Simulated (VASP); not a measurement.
# NbSnSe4 (P3m1) in VASP: single point with PBE

Aim: the single point of NbSnSe4 with PBE.

Program: VASP 6.6.1. These are calculated values, not measurements. Logs are shortened: lines on timing, memory, paths and dates and some standing lists are left out, and cuts for length are marked.

### Step 1. The cell of the first run

It takes space group P3m1 (No. 156, trigonal). Conventional cell: a = 3.667 Å, b = 3.667 Å, c = 14.437 Å, α = 90.00°, β = 90.00°, γ = 120.00°. Nb (site symmetry 3m) has 6 Se at 2.67 Å within 3.5 Å. Within 3.5 Å of Sn (site symmetry 3m) lie 6 Se at 2.69 Å. Se (site symmetry 3m) has 3 Sn at 2.69 Å within 3.5 Å. Within 3.5 Å of Se (site symmetry 3m) lie 3 Sn at 2.69 Å. Within 3.5 Å of Se (site symmetry 3m) lie 3 Nb at 2.67 Å and 1 Se at 3.24 Å. Within 3.5 Å of Se (site symmetry 3m) lie 3 Nb at 2.67 Å and 1 Se at 3.24 Å.

### Step 2. Single point, PBE, collinear spin

INCAR

```
  PREC = Accurate
  ENCUT = 500
  EDIFF = 1E-6
  ISMEAR = 0
  SIGMA = 0.1
  LREAL = False
  LASPH = True
  NELM = 200
  ALGO = Normal
  ISIF = 2
  LWAVE = False
  LCHARG = False
  ISPIN = 2
  MAGMOM = 0.35 0 0 0 0 0
  LORBIT = 11
  LMAXMIX = 4
  GGA = PE
  NBANDS = 38
  GGA_COMPAT = False
```

KPOINTS

```
Automatic mesh
0
Gamma
  12 12 2
```

POSCAR

```
NbSnSe4
1.0
    3.6674047611      0.0000000000      0.0000000000
   -1.8337023805      3.1760656891      0.0000000000
    0.0000000000      0.0000000000     14.4368112991
Nb Sn Se
1 1 4
Direct
    0.3333333333      0.6666666667      0.0029258261
    0.0000000000      0.0000000000      0.4970796474
    0.6666666667      0.3333333333      0.6121031449
    0.3333333333      0.6666666667      0.3820444136
    0.0000000000      0.0000000000      0.8906721779
    0.0000000000      0.0000000000      0.1151747902
```

Potentials or basis: VASP PAW PBE potentials, release 64 (Nb_sv, Sn_d, Se).

The run is started by

```console
$ cat potpaw_PBE.64/Nb_sv/POTCAR potpaw_PBE.64/Sn_d/POTCAR potpaw_PBE.64/Se/POTCAR > POTCAR
$ mpirun -np 1 vasp_std > vasp.out
```

OUTCAR:

```text
PREC = Accurate
   ENCUT = 500
   EDIFF = 1E-6
   ISMEAR = 0
   LREAL = False
   LASPH = True
   NELM = 200
   ISIF = 2
   ISPIN = 2
   LORBIT = 11
   GGA = PE

 ion  position               nearest neighbor table
   1  0.333  0.667  0.003-   6 2.67   6 2.67   6 2.67   5 2.67   5 2.67   5 2.67
   2  0.000  0.000  0.497-   3 2.69   3 2.69   3 2.69   4 2.69   4 2.69   4 2.69
   3  0.667  0.333  0.612-   2 2.69   2 2.69   2 2.69
   4  0.333  0.667  0.382-   2 2.69   2 2.69   2 2.69
   5  0.000  0.000  0.891-   1 2.67   1 2.67   1 2.67
   6  0.000  0.000  0.115-   1 2.67   1 2.67   1 2.67

  LATTYP: Found a hexagonal cell.
 ALAT       =     3.6674047611
 C/A-ratio  =     3.9365197570

  Lattice vectors:

 A1 = (   3.6674047611,   0.0000000000,   0.0000000000)
 A2 = (  -1.8337023805,   3.1760656891,   0.0000000000)
 A3 = (   0.0000000000,   0.0000000000,  14.4368112991)

Analysis of symmetry for initial positions (statically):
=====================================================================
 Subroutine PRICEL returns:
 Original cell was already a primitive cell.

 Routine SETGRP: Setting up the symmetry group for a
 hexagonal supercell.

 Subroutine GETGRP returns: Found  6 space group operations
 (whereof  6 operations were pure point group operations)
 out of a pool of 24 trial point group operations.

The static configuration has the point symmetry C_3v.

Analysis of symmetry for dynamics (positions and initial velocities):
=====================================================================
 Subroutine PRICEL returns:
 Original cell was already a primitive cell.

 Routine SETGRP: Setting up the symmetry group for a
 hexagonal supercell.

 Subroutine GETGRP returns: Found  6 space group operations
 (whereof  6 operations were pure point group operations)
 out of a pool of 24 trial point group operations.

The dynamic configuration has the point symmetry C_3v.

Analysis of structural, dynamic, and magnetic symmetry:
=====================================================================
 Subroutine PRICEL returns:
 Original cell was already a primitive cell.

 Routine SETGRP: Setting up the symmetry group for a
 hexagonal supercell.

 Subroutine GETGRP returns: Found  6 space group operations
 (whereof  6 operations were pure point group operations)
 out of a pool of 24 trial point group operations.

The overall configuration has the point symmetry C_3v.

 Subroutine INISYM returns: Found  6 space group operations
 (whereof  6 operations are pure point group operations),
 and found     1 'primitive' translations
[... 141 lines left out ...]

 number of electron      51.0000002 magnetization      -0.0070850

 number of electron      51.0000002 magnetization       0.0015868

 Free energy of the ion-electron system (eV)
  ---------------------------------------------------
  ext. energy  EPLUGINS =         0.00000000
  ---------------------------------------------------
  free energy    TOTEN  =       -31.29683125 eV

  energy without entropy =      -31.27542223  energy(sigma->0) =      -31.28612674

 E-fermi :   3.3993     XC(G=0):  -8.9018

 val. band max:        3.3949985311   @ k =   0.2500   0.2500   0.5000
 cond. band min:       3.4778297467   @ k =   0.2500   0.0000   0.0000
 fundamental gap:      0.0828312157
 Fermi energy:         3.3993386250

 spin component 1

 k-point     1 :       0.0000    0.0000    0.0000
  band No.  band energies     occupation
      1     -51.9084      1.00000
      2     -27.9125      1.00000
      3     -27.8931      1.00000
      4     -27.8931      1.00000
      5     -18.1513      1.00000
      6     -18.1513      1.00000
[... 949 lines left out ...]
     36       9.9505      0.00000
     37      10.4152      0.00000

 [... further k-points ...]

 spin component 2

 k-point     1 :       0.0000    0.0000    0.0000
  band No.  band energies     occupation
      1     -51.9076      1.00000
      2     -27.9116      1.00000
      3     -27.8921      1.00000
      4     -27.8921      1.00000
      5     -18.1513      1.00000
      6     -18.1513      1.00000
[... 949 lines left out ...]
     36       9.9508      0.00000
     37      10.4157      0.00000

 [... further k-points ...]

 [bands above 37 left out]

------------------------ aborting loop because EDIFF is reached ----------------------------------------

  FORCE on cell =-STRESS in cart. coord.  units (eV):
  Direction    XX          YY          ZZ          XY          YZ          ZX
  --------------------------------------------------------------------------------------
  -------------------------------------------------------------------------------------
  Total       -0.2831545     -0.2831545     -0.0006537     -0.0000000      0.0000000      0.0000000
  in kB       -2.6978294     -2.6978294     -0.0062279     -0.0000000      0.0000000      0.0000000
  external PRESSURE =      -1.8006289 kB  Pullay stress =       0.0000000 kB

 VOLUME and BASIS-vectors are now :
 -----------------------------------------------------------------------------
  energy-cutoff  :      500.00
  volume of cell :      168.16
      direct lattice vectors                 reciprocal lattice vectors
     3.667404761  0.000000000  0.000000000     0.272672384  0.157427474  0.000000000
    -1.833702380  3.176065689  0.000000000     0.000000000  0.314854949  0.000000000
     0.000000000  0.000000000 14.436811299     0.000000000  0.000000000  0.069267373

 POSITION                                       TOTAL-FORCE (eV/Angst)
 -----------------------------------------------------------------------------------
     -0.00000      2.11738      0.04224        -0.000000     -0.000000      0.003543
      0.00000      0.00000      7.17625        -0.000000     -0.000000     -0.001714
      1.83370      1.05869      8.83682         0.000000     -0.000000      0.031040
     -0.00000      2.11738      5.51550        -0.000000      0.000000     -0.032372
      0.00000      0.00000     12.85847         0.000000     -0.000000      0.023097
      0.00000      0.00000      1.66276        -0.000000      0.000000     -0.023594
 -----------------------------------------------------------------------------------
    total drift:                               -0.000000     -0.000000     -0.001003

  FREE ENERGIE OF THE ION-ELECTRON SYSTEM (eV)
  ---------------------------------------------------
  free  energy   TOTEN  =       -31.2968312511 eV

  energy  without entropy=      -31.2754222260  energy(sigma->0) =      -31.28612674

 total charge

# of ion       s       p       d       tot
------------------------------------------
    1        2.147   6.005   2.304  10.455
    2        1.057   1.054  10.115  12.226
    3        1.487   2.316   0.030   3.833
    4        1.487   2.315   0.030   3.832
    5        1.467   2.328   0.039   3.834
    6        1.467   2.327   0.039   3.834
--------------------------------------------------
tot          9.113  16.345  12.556  38.014

 magnetization (x)

# of ion       s       p       d       tot
------------------------------------------
    1        0.000   0.000   0.001   0.001
    2        0.000  -0.000  -0.000  -0.000
    3       -0.000  -0.000   0.000  -0.000
    4       -0.000  -0.000   0.000  -0.000
    5        0.000  -0.000   0.000   0.000
    6        0.000  -0.000   0.000   0.000
--------------------------------------------------
tot          0.000  -0.000   0.001   0.001
```

OSZICAR:

```text
N       E                     dE             d eps       ncg     rms          rms(c)
DAV:   1     0.493208373765E+03    0.49321E+03   -0.22292E+04  5826   0.133E+03
DAV:   2     0.367277901369E+02   -0.45648E+03   -0.43160E+03  6236   0.408E+02
DAV:   3    -0.286830356535E+02   -0.65411E+02   -0.63240E+02  8492   0.141E+02
DAV:   4    -0.330047354437E+02   -0.43217E+01   -0.42622E+01  9192   0.348E+01
[... 14 lines left out ...]
DAV:  19    -0.312967939953E+02    0.37611E-03   -0.14923E-03  6142   0.169E-01    0.250E-02
DAV:  20    -0.312968249586E+02   -0.30963E-04   -0.14348E-04  8330   0.585E-02    0.117E-02
DAV:  21    -0.312968314425E+02   -0.64840E-05   -0.21867E-05  7122   0.196E-02    0.804E-03
DAV:  22    -0.312968315695E+02   -0.12692E-06   -0.17634E-05  6556   0.187E-02    0.466E-03
DAV:  23    -0.312968312511E+02    0.31838E-06   -0.13267E-06  5940   0.607E-03
   1 F= -.31296831E+02 E0= -.31286127E+02  d E =-.214090E-01  mag=    -0.0001
```

stdout:

```text
POSCAR found type information on POSCAR NbSnSe
 POSCAR found :  3 types and       6 ions
 scaLAPACK will be used
 LDA part: xc-table for (Slater+PW92), standard interpolation
 POSCAR, INCAR and KPOINTS ok, starting setup
 FFT: planning ... GRIDC
 FFT: planning ... GRID_SOFT
 FFT: planning ... GRID
 WAVECAR not read
 entering main loop
```

It took 9.1 min on 1 thread of Intel Xeon Platinum 8488C (Sapphire Rapids), shared host; peak memory 0.58 GiB.

Results:

* Free energy: -31.2968 eV
* Pressure: -0.2 GPa
* Largest force: 0.032 eV/Å
* Net moment: 0.00 μB per cell
* Valence electrons inside the program's atomic spheres: Nb 10.46; Sn 12.23; Se 3.83

Forces on the atoms (eV/Å):
```
Nb   0.000  0.000  0.004
Sn   0.000  0.000 -0.002
Se   0.000  0.000  0.031
Se   0.000  0.000 -0.032
Se   0.000  0.000  0.023
Se   0.000  0.000 -0.024
```

Stress tensor (GPa, compression positive):
```
-0.27  0.00  0.00
 0.00 -0.27  0.00
 0.00  0.00  0.00
```

Caveat: spin-orbit coupling is left out, which moves the levels of the heavy elements; this functional lacks dispersion, which binds layers or chains, so the pressure and a relaxed spacing across them are unreliable.
